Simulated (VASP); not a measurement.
# NbSb in VASP: notebook

The runs below take NbSb through single point, with r2SCAN, PBE+U, PBE.

Everything below comes from runs of VASP 6.6.1. Logs are shortened: lines on timing, memory, paths and dates and some standing lists are left out, and cuts for length are marked.

### 1 The cell of the first run

The structure is cubic, space group F-43m (No. 216). Conventional cell: a = 6.294 Å, b = 6.294 Å, c = 6.294 Å, α = 90.00°, β = 90.00°, γ = 90.00°. Nb (site symmetry -43m) has 4 Sb at 2.73 Å within 3.6 Å. Sb (site symmetry -43m) has 4 Nb at 2.73 Å within 3.6 Å.

### 2 Single point, r2SCAN

File POSCAR:

```
NbSb
1.0
    0.0000000000      3.1470179345      3.1470179345
    3.1470179345      0.0000000000      3.1470179345
    3.1470179345      3.1470179345      0.0000000000
Nb Sb
1 1
Direct
    0.0000000000      0.0000000000      0.0000000000
    0.2500000000      0.2500000000      0.2500000000
```

File INCAR.step1:

```
SYSTEM = NbSb
  PREC = Accurate
  ENCUT = 550
  ISMEAR = 0
  SIGMA = 0.05
  LREAL = .False.
  LASPH = .True.
  NELM = 120
  NBANDS = 16
  GGA = PE
  ALGO = Normal
  EDIFF = 1E-5
  LWAVE = .True.
  LCHARG = .False.
  GGA_COMPAT = .False.
```

File INCAR.step2:

```
SYSTEM = NbSb
  PREC = Accurate
  ENCUT = 550
  EDIFF = 1E-6
  ISMEAR = 0
  SIGMA = 0.05
  LREAL = .False.
  LASPH = .True.
  NELM = 120
  ALGO = Normal
  ISIF = 2
  LWAVE = .False.
  LCHARG = .False.
  METAGGA = R2SCAN
  LMIXTAU = .True.
  NBANDS = 16
  ISTART = 1
  GGA_COMPAT = .False.
```

File KPOINTS:

```
regular mesh
0
Gamma
  10 10 10
  0 0 0
```

Potentials or basis: VASP PAW PBE potentials, release 64 (Nb_sv, Sb).

Command:

```
$ cat potpaw_PBE.64/Nb_sv/POTCAR potpaw_PBE.64/Sb/POTCAR > POTCAR
$ cp INCAR.step1 INCAR
$ mpirun -np 1 vasp_std > vasp.out
$ cp INCAR.step2 INCAR
$ mpirun -np 1 vasp_std > vasp.out
```

OUTCAR:

```text
SYSTEM = NbSb
   PREC = Accurate
   ENCUT = 550
   EDIFF = 1E-6
   ISMEAR = 0
   LREAL = .False.
   LASPH = .True.
   NELM = 120
   ISIF = 2
   METAGGA = R2SCAN
   ISTART = 1

 ion  position               nearest neighbor table
   1  0.000  0.000  0.000-   2 2.73   2 2.73   2 2.73   2 2.73
   2  0.250  0.250  0.250-   1 2.73   1 2.73   1 2.73   1 2.73

  LATTYP: Found a face centered cubic cell.
 ALAT       =     6.2940358690

  Lattice vectors:

 A1 = (   0.0000000000,   3.1470179345,   3.1470179345)
 A2 = (   3.1470179345,   0.0000000000,   3.1470179345)
 A3 = (   3.1470179345,   3.1470179345,   0.0000000000)

Analysis of symmetry for initial positions (statically):
=====================================================================
 Subroutine PRICEL returns:
 Original cell was already a primitive cell.

 Routine SETGRP: Setting up the symmetry group for a
 face centered cubic supercell.

 Subroutine GETGRP returns: Found 24 space group operations
 (whereof 24 operations were pure point group operations)
 out of a pool of 48 trial point group operations.

The static configuration has the point symmetry T_d .

Analysis of symmetry for dynamics (positions and initial velocities):
=====================================================================
 Subroutine PRICEL returns:
 Original cell was already a primitive cell.

 Routine SETGRP: Setting up the symmetry group for a
 face centered cubic supercell.

 Subroutine GETGRP returns: Found 24 space group operations
 (whereof 24 operations were pure point group operations)
 out of a pool of 48 trial point group operations.

The dynamic configuration has the point symmetry T_d .

 Subroutine INISYM returns: Found 24 space group operations
 (whereof 24 operations are pure point group operations),
 and found     1 'primitive' translations

----------------------------------------------------------------------------------------

                                     Primitive cell

  volume of cell :      62.3344

  direct lattice vectors                    reciprocal lattice vectors
     0.000000000  3.147017935  3.147017935    -0.158880569  0.158880569  0.158880569
     3.147017935  0.000000000  3.147017935     0.158880569 -0.158880569  0.158880569
     3.147017935  3.147017935  0.000000000     0.158880569  0.158880569 -0.158880569

  length of vectors
     4.450555444  4.450555444  4.450555444     0.275189218  0.275189218  0.275189218

  position of ions in fractional coordinates (direct lattice)
     0.000000000  0.000000000  0.000000000
     0.250000000  0.250000000  0.250000000

  ion indices of the primitive-cell ions
   primitive index   ion index
                 1           1
                 2           2

----------------------------------------------------------------------------------------

 KPOINTS: regular mesh

Automatic generation of k-mesh.
 Grid dimensions read from file:
 generate k-points for:   10   10   10

 Generating k-lattice:

  Cartesian coordinates                     Fractional coordinates (reciprocal lattice)
    -0.015888057  0.015888057  0.015888057     0.100000000  0.000000000  0.000000000
     0.015888057 -0.015888057  0.015888057     0.000000000  0.100000000  0.000000000
     0.015888057  0.015888057 -0.015888057     0.000000000  0.000000000  0.100000000

  Length of vectors
     0.027518922  0.027518922  0.027518922

  Shift w.r.t. Gamma in fractional coordinates (k-lattice)
     0.000000000  0.000000000  0.000000000

 Subroutine IBZKPT returns following result:
 ===========================================

 Found     47 irreducible k-points:

 Following reciprocal coordinates:
            Coordinates               Weight
  0.000000  0.000000  0.000000      1.000000
  0.100000  0.000000  0.000000      8.000000
  0.200000  0.000000  0.000000      8.000000
  0.300000  0.000000  0.000000      8.000000
  0.400000  0.000000  0.000000      8.000000
  0.500000  0.000000  0.000000      4.000000
[... 16 lines left out ...]
  0.300000  0.300000  0.000000      6.000000
  0.400000  0.300000  0.000000     24.000000
 [... further k-points ...]
   k-points           NKPTS =     47   k-points in BZ     NKDIM =     47   number of bands    NBANDS=     16
   number of dos      NEDOS =    301   number of ions     NIONS =      2
   total plane-waves  NPLWV =  46656
   dimension x,y,z NGX =    36 NGY =   36 NGZ =   36
   dimension x,y,z NGXF=    72 NGYF=   72 NGZF=   72
   ions per type =               1   1
   NGX,Y,Z   is equivalent  to a cutoff of  13.45, 13.45, 13.45 a.u.
   NGXF,Y,Z  is equivalent  to a cutoff of  26.89, 26.89, 26.89 a.u.
 SYSTEM =  NbSb
   PREC   = accura    normal or accurate (medium, high low for compatibility)
   ISTART =      1    job   : 0-new  1-cont  2-samecut
   ICHARG =      0    charge: 1-file 2-atom 10-const
   ISPIN  =      1    spin polarized calculation?
   LNONCOLLINEAR =      F non collinear calculations
   LSORBIT =      F    spin-orbit coupling
[... 114 lines left out ...]
      6       2.0214      2.00000
[... 8 lines left out ...]
     15      13.9684      0.00000
     16      13.9692      0.00000

 k-point     6 :       0.5000    0.0000    0.0000
  band No.  band energies     occupation
      1     -51.4741      2.00000
      2     -26.8758      2.00000
      3     -26.8487      2.00000
      4     -26.8487      2.00000
      5      -3.7732      2.00000
      6       1.9580      2.00000
[... 8 lines left out ...]
     15      14.0418      0.00000
     16      14.0418      0.00000

 k-point     7 :       0.1000    0.1000    0.0000
  band No.  band energies     occupation
      1     -51.4755      2.00000
      2     -26.8467      2.00000
      3     -26.8447      2.00000
      4     -26.8447      2.00000
      5      -4.5835      2.00000
      6       2.7526      2.00000
[... 8 lines left out ...]
     15      12.2131      0.00000
     16      13.2221      0.00000

 k-point     8 :       0.2000    0.1000    0.0000
  band No.  band energies     occupation
      1     -51.4752      2.00000
      2     -26.8528      2.00000
      3     -26.8461      2.00000
      4     -26.8457      2.00000
      5      -4.4177      2.00000
      6       2.5267      2.00000
[... 8 lines left out ...]
     15      12.3121      0.00000
     16      13.2612      0.00000

 k-point     9 :       0.3000    0.1000    0.0000
  band No.  band energies     occupation
      1     -51.4747      2.00000
      2     -26.8619      2.00000
      3     -26.8477      2.00000
      4     -26.8472      2.00000
      5      -4.1595      2.00000
      6       2.2708      2.00000
[... 8 lines left out ...]
     15      12.8999      0.00000
     16      13.2794      0.00000
[... 172 lines left out ...]
 k-point    19 :       0.5000    0.2000    0.0000
  band No.  band energies     occupation
      1     -51.4739      2.00000
      2     -26.8731      2.00000
      3     -26.8540      2.00000
      4     -26.8510      2.00000
      5      -3.6717      2.00000
      6       2.1170      2.00000
[... 8 lines left out ...]
     15      13.5324      0.00000
     16      14.5807      0.00000

 k-point    20 :      -0.4000    0.2000    0.0000
  band No.  band energies     occupation
      1     -51.4738      2.00000
      2     -26.8734      2.00000
      3     -26.8552      2.00000
      4     -26.8503      2.00000
      5      -3.6500      2.00000
      6       2.2374      2.00000
[... 8 lines left out ...]
     15      13.5138      0.00000
     16      14.3702      0.00000

 k-point    21 :      -0.3000    0.2000    0.0000
  band No.  band energies     occupation
      1     -51.4741      2.00000
      2     -26.8698      2.00000
      3     -26.8547      2.00000
      4     -26.8487      2.00000
      5      -3.7895      2.00000
      6       2.2686      2.00000
[... 8 lines left out ...]
     15      12.9780      0.00000
     16      14.1218      0.00000

 k-point    22 :      -0.2000    0.2000    0.0000
  band No.  band energies     occupation
      1     -51.4745      2.00000
      2     -26.8642      2.00000
      3     -26.8520      2.00000
      4     -26.8469      2.00000
      5      -4.0231      2.00000
      6       2.2815      2.00000
[... 8 lines left out ...]
     15      12.3691      0.00000
     16      13.7769      0.00000

 k-point    23 :       0.3000    0.3000    0.0000
  band No.  band energies     occupation
      1     -51.4743      2.00000
      2     -26.8651      2.00000
      3     -26.8513      2.00000
      4     -26.8513      2.00000
      5      -3.9245      2.00000
      6       1.9694      2.00000
[... 8 lines left out ...]
     15      12.4185      0.00000
     16      15.3683      0.00000

 k-point    24 :       0.4000    0.3000    0.0000
  band No.  band energies     occupation
      1     -51.4739      2.00000
      2     -26.8700      2.00000
      3     -26.8535      2.00000
      4     -26.8527      2.00000
      5      -3.7269      2.00000
      6       1.8725      2.00000
[... 8 lines left out ...]
     15      12.5641      0.00000
     16      15.2356      0.00000

 [... further k-points ...]

------------------------ aborting loop because EDIFF is reached ----------------------------------------

  FORCE on cell =-STRESS in cart. coord.  units (eV):
  Direction    XX          YY          ZZ          XY          YZ          ZX
  --------------------------------------------------------------------------------------
  -------------------------------------------------------------------------------------
  Total       -0.3363714     -0.3363714     -0.3363714      0.0000000     -0.0000000      0.0000000
  in kB       -8.6457361     -8.6457361     -8.6457361      0.0000000     -0.0000000      0.0000000
  external PRESSURE =      -8.6457361 kB  Pullay stress =       0.0000000 kB

 VOLUME and BASIS-vectors are now :
 -----------------------------------------------------------------------------
  energy-cutoff  :      550.00
  volume of cell :       62.33
      direct lattice vectors                 reciprocal lattice vectors
     0.000000000  3.147017935  3.147017935    -0.158880569  0.158880569  0.158880569
     3.147017935  0.000000000  3.147017935     0.158880569 -0.158880569  0.158880569
     3.147017935  3.147017935  0.000000000     0.158880569  0.158880569 -0.158880569

 POSITION                                       TOTAL-FORCE (eV/Angst)
 -----------------------------------------------------------------------------------
      0.00000      0.00000      0.00000        -0.000000     -0.000000     -0.000000
      1.57351      1.57351      1.57351         0.000000      0.000000      0.000000
 -----------------------------------------------------------------------------------
    total drift:                                0.000000      0.000000      0.000000

  FREE ENERGIE OF THE ION-ELECTRON SYSTEM (eV)
  ---------------------------------------------------
  free  energy   TOTEN  =       -48.8564184246 eV

  energy  without entropy=      -48.8519212891  energy(sigma->0) =      -48.85416986
```

Run time: 2.8 min. Hardware: 1 thread of Intel Xeon Platinum 8259CL at 2.50GHz (Skylake/Cascade Lake), shared host; peak memory 0.24 GiB.

Results:

| Quantity | Value |
| --- | --- |
| Free energy | -48.8564 eV |
| Pressure | -0.9 GPa |
| Band gap on the k mesh | zero (bands 9 and 10 overlap by 0.34 eV) |

Levels at points of the mesh, in eV from the Fermi level:
| k point | band 6 | band 7 | band 8 | band 9 | band 10 | band 11 | band 12 | band 13 |
| --- | --- | --- | --- | --- | --- | --- | --- | --- |
| (0.00, 0.00, 0.00) | -2.97 | -2.97 | -2.97 | 0.06 | 0.06 | 3.26 | 5.24 | 5.24 |
| (0.50, 0.00, 0.00) | -3.94 | -2.62 | -2.62 | 0.27 | 0.27 | 0.38 | 2.97 | 2.97 |
| (0.50, 0.50, 0.00) | -4.27 | -1.93 | -1.93 | -0.75 | 0.53 | 0.56 | 1.05 | 1.05 |

Caveat: the PAW data sets were made with another functional, which shifts forces and pressure a little; spin-orbit coupling is left out, which moves the levels of the heavy elements.

### 3 Single point, PBE+U

File INCAR:

```
  PREC = Accurate
  ENCUT = 500
  EDIFF = 1E-6
  ISMEAR = 0
  SIGMA = 0.05
  LREAL = False
  LASPH = True
  NELM = 200
  ALGO = Normal
  ISIF = 2
  LWAVE = False
  LCHARG = False
  LMAXMIX = 4
  LDAU = True
  LDAUTYPE = 2
  LDAUL = 2 -1
  LDAUU = 1 0
  LDAUJ = 0 0
  LDAUPRINT = 1
  GGA = PE
  NBANDS = 16
  GGA_COMPAT = False
```

File KPOINTS:

```
Automatic mesh
0
Gamma
  10 10 10
```

POSCAR is that of step 2.

Potentials or basis: VASP PAW PBE potentials, release 64 (Nb_sv, Sb).

Command:

```
$ cat potpaw_PBE.64/Nb_sv/POTCAR potpaw_PBE.64/Sb/POTCAR > POTCAR
$ mpirun -np 1 vasp_std > vasp.out
```

It took 37 s on 1 thread of Intel Xeon Platinum 8259CL at 2.50GHz (Skylake/Cascade Lake), shared host; peak memory 0.2 GiB.

The run converged. Its results:

```
Free energy            : -11.6063 eV
Pressure               : 0.3 GPa
Band gap on the k mesh : zero (bands 9 and 10 overlap by 0.33 eV)
```

Levels at points of the mesh, in eV from the Fermi level:
```csv
k point,band 7,band 8,band 9,band 10,band 11,band 12
"(0.00, 0.00, 0.00)",-2.71,-2.71,0.04,0.04,2.75,5.05
"(0.50, 0.00, 0.00)",-2.40,-2.40,0.24,0.24,0.33,2.82
"(0.50, 0.50, 0.00)",-1.72,-1.72,-0.78,0.43,0.47,1.01
```

Eigenvalues of the final occupation matrices:
```
    site  spin  trace               eigenvalues
site 1 d     1   1.22  0.20 0.20 0.27 0.27 0.27
site 1 d     2   1.22  0.20 0.20 0.27 0.27 0.27
```

Caveat: spin-orbit coupling is left out, which moves the levels of the heavy elements; U without spin polarisation on a metal has little footing; the U is typed as a test and isn't derived for this compound.

### 4 Single point, PBE (atoms moved at random and the cell strained at random)

File INCAR:

```
SYSTEM = NbSb
PREC     = Accurate       ! precision mode
ENCUT    = 500            ! plane-wave cutoff, eV
EDIFF    = 1E-6           ! SCF threshold, eV
ISMEAR   = 0              ! smearing method
SIGMA    = 0.05           ! smearing width, eV
LREAL    = .False.        ! projectors in reciprocal space
LASPH    = .True.         ! aspherical terms in the spheres
NELM     = 120            ! most SCF steps
ALGO     = Normal         ! electronic algorithm
ISIF     = 2              ! what is computed and relaxed
LWAVE    = .False.        ! write WAVECAR
LCHARG   = .False.        ! write CHGCAR
GGA      = PE             ! functional
NBANDS   = 16             ! bands
GGA_COMPAT= .False.
```

File KPOINTS:

```
Automatic mesh
0
Gamma
  10 10 10
  0 0 0
```

File POSCAR:

```
NbSb
1.0
   -0.0177582016      3.1121324238      3.1238747452
    3.1388344639     -0.0339455316      3.1400620752
    3.1444544055      3.1339396954     -0.0395654732
Nb Sb
1 1
Direct
   -0.0051113709      0.0176538120     -0.0047522804
    0.2551113709      0.2323461880      0.2547522804
```

Command:

```
$ cat potpaw_PBE.64/Nb_sv/POTCAR potpaw_PBE.64/Sb/POTCAR > POTCAR
$ mpirun -np 1 vasp_std > vasp.out
```

Wall time 4.5 min (1 thread of Intel Xeon Platinum 8259CL at 2.50GHz (Skylake/Cascade Lake), shared host); peak memory 0.57 GiB.

Results (log left out):

```yaml
Free_energy: -12.4528 eV
Pressure: 0.4 GPa
Largest_force: 1.062 eV/Å
Band_gap_on_the_k_mesh: zero (bands 9 and 10 overlap by 0.35 eV)
```

Forces on the atoms (eV/Å):
```
Nb  -0.847  0.208 -0.605
Sb   0.847 -0.208  0.605
```

Stress tensor (GPa, compression positive):
```
 0.33  2.90 -1.53
 2.90  0.54  3.65
-1.53  3.65  0.37
```

Levels at points of the mesh, in eV from the Fermi level:
| k point | band 7 | band 8 | band 9 | band 10 | band 11 | band 12 |
| --- | --- | --- | --- | --- | --- | --- |
| (0.00, 0.00, 0.00) | -2.72 | -2.51 | 0.02 | 0.03 | 2.78 | 4.64 |
| (0.50, 0.00, 0.00) | -2.37 | -2.23 | 0.13 | 0.24 | 0.39 | 2.64 |
| (0.00, 0.50, 0.00) | -2.58 | -2.52 | 0.26 | 0.27 | 0.60 | 3.21 |
| (0.50, 0.50, 0.00) | -1.74 | -1.60 | -0.70 | 0.43 | 0.50 | 0.96 |
| (0.00, 0.00, 0.50) | -2.36 | -2.23 | 0.13 | 0.24 | 0.38 | 2.73 |
| (0.50, 0.00, 0.50) | -1.74 | -1.62 | -0.69 | 0.43 | 0.51 | 1.02 |
| (0.00, 0.50, 0.50) | -1.74 | -1.61 | -0.70 | 0.43 | 0.50 | 0.91 |
| (0.50, 0.50, 0.50) | -2.32 | -2.22 | 0.14 | 0.22 | 0.36 | 2.51 |

Caveat: the cell differs from its parent crystal (atoms moved at random and the cell strained at random); spin-orbit coupling is left out, which moves the levels of the heavy elements; forces of over 1 eV/Å act on the atoms, so gaps and moduli don't describe the material at rest.

### 5 Single point, PBE

File INCAR:

```
PREC     = Accurate       # precision mode
ENCUT    = 500            # plane-wave cutoff, eV
EDIFF    = 1E-6           # SCF threshold, eV
ISMEAR   = 0              # smearing method
SIGMA    = 0.05           # smearing width, eV
LREAL    = False          # projectors in reciprocal space
LASPH    = True           # aspherical terms in the spheres
NELM     = 120            # most SCF steps
ALGO     = Normal         # electronic algorithm
ISIF     = 2              # what is computed and relaxed
LWAVE    = False          # write WAVECAR
LCHARG   = False          # write CHGCAR
GGA      = PE             # functional
NBANDS   = 16             # bands
ISYM     = 0            
GGA_COMPAT= False
```

File KPOINTS:

```
Automatic mesh
0
Gamma
  10 10 10
  0.5 0.5 0.5
```

File POSCAR:

```
NbSb
1.0
    0.0000000000      3.1470179345      3.1470179345
    3.1470179345      0.0000000000      3.1470179345
    3.1470179345      3.1470179345      0.0000000000
Nb Sb
1 1
Direct
    0.0000000000      0.0000000000      0.0000000000
    0.2500000000      0.2500000000      0.2500000000
```

Command:

```
$ cat potpaw_PBE.64/Nb_sv/POTCAR potpaw_PBE.64/Sb/POTCAR > POTCAR
$ mpirun -np 1 vasp_std > vasp.out
```

Wall time 17 min (1 thread of Intel Xeon Platinum 8259CL at 2.50GHz (Skylake/Cascade Lake), shared host); peak memory 1.8 GiB.

Results (log left out):

| Quantity | Value |
| --- | --- |
| Free energy | -12.5335 eV |
| Pressure | -0.1 GPa |
| Band gap on the k mesh | zero (bands 9 and 10 overlap by 0.27 eV) |

Levels at points of the mesh, in eV from the Fermi level:
```
           k point  band 7  band 8  band 9  band 10  band 11  band 12
(0.05, 0.05, 0.05)   -2.66   -2.66    0.01     0.01     2.89     4.89
```

Caveat: spin-orbit coupling is left out, which moves the levels of the heavy elements.

### 6 Overview

```csv
level,U,cell,k mesh,cutoff (eV),gap on the mesh (eV),pressure (GPa)
r2SCAN,-,"a = 4.451 Å, angles 60.0°, 2 atoms, atomic positions A",10 × 10 × 10,550,none,-0.9
PBE+U,Nb d U = 1.0 eV,"a = 4.451 Å, angles 60.0°, 2 atoms, atomic positions A",10 × 10 × 10,500,none,0.3
PBE,-,"a = 4.410, b = 4.440, c = 4.440 Å, angles 60.7, 60.7, 60.5°, 2 atoms, atomic positions B",10 × 10 × 10,500,none,0.4
PBE,-,"a = 4.451 Å, angles 60.0°, 2 atoms, atomic positions A","10 × 10 × 10, shifted",500,none,-0.1
```

Alike in all rows: task single point; potentials or basis VASP PAW PBE potentials, release 64 (Nb_sv, Sb); no spin polarisation; smearing gaussian 0.05 eV.

The pressure there spans -0.9 GPa (r2SCAN) to 0.3 GPa (PBE+U); a positive pressure means that this level wants a larger cell, a negative one a smaller.

Caveats: spin-orbit coupling is left out, which moves the levels of the heavy elements; the PAW data sets were made with another functional, which shifts forces and pressure a little (at least some runs); U without spin polarisation on a metal has little footing (at least some runs); the U is typed as a test and isn't derived for this compound (at least some runs); forces of over 1 eV/Å act on the atoms, so gaps and moduli don't describe the material at rest (at least some runs).

Absolute energies hang on the potentials; compare differences alone.
